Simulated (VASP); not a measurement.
Wanted: the native input for a VASP 6.6.1 run.

* Task: single point
* Functional: PBE
* Potentials or basis: VASP PAW PBE potentials, release 64 (O, Zr_sv)
* Cutoff: 720 eV
* k mesh: 1 × 1 × 1
* Occupations: gaussian, width 0.03 eV
* Spin: no spin polarisation
* Tolerance level: tight
* Purpose: forces
* Further INCAR settings: ALGO = Normal; EDIFF = 1e-08; NBANDS = 29; ISIF = 0

The structure of OZr lies in POSCAR:

```
ZrO
1.0
    9.0000000000      0.0000000000      0.0000000000
    0.0000000000      9.0000000000      0.0000000000
    0.0000000000      0.0000000000     11.0000000000
O Zr
1 1
Direct
    0.5014444400      0.5023333300      0.4252909100
    0.5014444400      0.5023333300      0.5845272700
```

This cell differs from its parent crystal: last atom moved by 0.04 Å along z.

These files were run (other wordings do the same):

INCAR

```
ALGO = Normal
EDIFF = 1E-8
EFERMI = MIDGAP
ENCUT = 720
GGA = PE
GGA_COMPAT = False
ISIF = 0
ISMEAR = 0
LASPH = True
LCHARG = False
LREAL = False
LWAVE = False
NBANDS = 29
NELM = 120
PREC = Accurate
SIGMA = 0.03
```

KPOINTS

```
k-points
0
Gamma
  1 1 1
```

Potentials or basis: VASP PAW PBE potentials, release 64 (O, Zr_sv).

Launch:

```sh
$ cat potpaw_PBE.64/O/POTCAR potpaw_PBE.64/Zr_sv/POTCAR > POTCAR
$ mpirun -np 1 vasp_gam > vasp.out
```

Results of the run:

```json
{"Largest force": "1.345 eV/Å", "Gap between the frontier levels": "0.21 eV"}
```

Caveat: the cell differs from its parent crystal (last atom moved by 0.04 Å along z).

Run time: 110 s on 1 thread of AMD EPYC 9R45 96-Core Processor (Zen 5), with other jobs on the host, peak memory 0.9 GiB.
